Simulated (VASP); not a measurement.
Al5Ni2Pt3: single point with PBE

Crystal: Al5Ni2Pt3.

```
Al Ni Pt
1.0
     2.97714    0.00000    0.00000
     0.00000    2.97714    0.00000
     0.00000    0.00000   15.47651
Al Ni Pt
5 2 3
Direct
  0.00000 0.00000 0.68072
  0.00000 0.00000 0.89295
  0.00000 0.00000 0.10705
  0.00000 0.00000 0.31928
  0.00000 0.00000 0.50000
  0.50000 0.50000 0.40916
  0.50000 0.50000 0.59084
  0.50000 0.50000 0.78622
  0.50000 0.50000 0.00000
  0.50000 0.50000 0.21378
```

```
Program                 : VASP 6.6.1
Task                    : single point
Functional              : PBE
Potentials or basis     : VASP PAW PBE potentials, release 64 (Al, Ni, Pt)
Cutoff                  : 520 eV
k mesh                  : 12 × 12 × 4
Occupations             : gaussian, width 0.1 eV
Spin                    : no spin polarisation
Dipole correction       : no
k mesh for the DOS      : 18 × 18 × 6
Occupations for the DOS : tetrahedron
Further INCAR settings  : ALGO = Fast; EDIFF = 1e-06
```

```
Valence electrons inside the program's atomic spheres : Al 0.76, 0.72, 0.78 (each value once); Ni 9.41; Pt 9.50, 9.49 (each value once)
```

Levels at points of the mesh, in eV from the Fermi level:
```tsv
k point	band 28	band 29	band 30	band 31	band 32	band 33	band 34	band 35	band 36	band 37
(0.00, 0.00, 0.00)	-1.65	-1.60	-1.59	-1.53	-0.73	0.56	0.87	4.23	4.74	4.74
(0.50, 0.00, 0.00)	-2.13	-1.91	-1.55	-1.05	-0.97	-0.80	-0.57	-0.43	1.33	1.71
(0.50, 0.50, 0.00)	-1.04	-1.04	-0.85	-0.85	1.02	1.15	1.27	1.27	1.31	1.31
(0.00, 0.00, 0.50)	-1.65	-1.59	-1.56	-1.53	-0.52	-0.32	1.76	3.78	4.92	4.92
(0.50, 0.00, 0.50)	-2.13	-1.90	-1.55	-1.26	-0.82	-0.82	-0.55	-0.44	1.02	2.76
(0.50, 0.50, 0.50)	-1.05	-1.04	0.11	0.11	0.21	0.21	1.02	1.13	1.61	1.80
```

It took 9.7 min on 1 thread of Intel(R) Xeon(R) 6975P-C (Granite Rapids) (shared host), peak memory 1 GiB.

Caveat: spin-orbit coupling is left out, which moves the levels of the heavy elements. Spin polarisation is off, so any magnetic state and its effect on volume and gap are missing.
